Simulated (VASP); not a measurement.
Wanted: the native input for a VASP 6.6.1 run.

```yaml
Task: single point
Functional: PBEsol
Potentials_or_basis: VASP PAW PBE potentials, release 64 (Pb_d, S)
Cutoff: 500 eV
k_mesh: 6 × 6 × 6
Occupations: fermi-dirac, width 0.05 eV
Spin: no spin polarisation
Dipole_correction: no
Further_INCAR_settings: ALGO = Normal; EDIFF = 1e-06; NBANDS = 20
```

The structure of PbS2 lies in POSCAR:

```
PbS2
1.0
    1.9098773987      1.1026682303      5.8973836042
   -1.9098773987      1.1026682303      5.8973836042
    0.0000000000     -2.2053364605      5.8973836042
Pb S
1 2
Direct
    0.0000000000      0.0000000000      0.0000000000
    0.2472450479      0.2472450479      0.2472450479
    0.7527549521      0.7527549521      0.7527549521
```

These files were run (other wordings do the same):

INCAR

```
SYSTEM = PbS2
  PREC = Accurate
  ENCUT = 500
  EDIFF = 1E-6
  ISMEAR = -1
  SIGMA = 0.05
  LREAL = .False.
  LASPH = .True.
  NELM = 120
  ALGO = Normal
  ISIF = 2
  LWAVE = .False.
  LCHARG = .False.
  GGA = PS
  NBANDS = 20
  GGA_COMPAT = .False.
```

KPOINTS

```
Automatic mesh
0
Gamma
  6 6 6
  0 0 0
```

Potentials or basis: VASP PAW PBE potentials, release 64 (Pb_d, S).

The run is started by

```sh
$ cat potpaw_PBE.64/Pb_d/POTCAR potpaw_PBE.64/S/POTCAR > POTCAR
$ mpirun -np 1 vasp_std > vasp.out
```

It gave:

| Property | Result |
| --- | --- |
| Pressure | -0.2 GPa |
| Largest force | 0.051 eV/Å |
| Band gap on the k mesh | 0.06 eV (least direct gap 0.28 eV) |

Caveat: the smearing spreads over this small gap; the PAW data sets were made with another functional, which shifts forces and pressure a little; spin-orbit coupling is left out, which moves the levels of the heavy elements.

It took 2.1 min on 1 thread of Intel(R) Xeon(R) Processor (Emerald Rapids), on a shared host, peak memory 0.33 GiB.
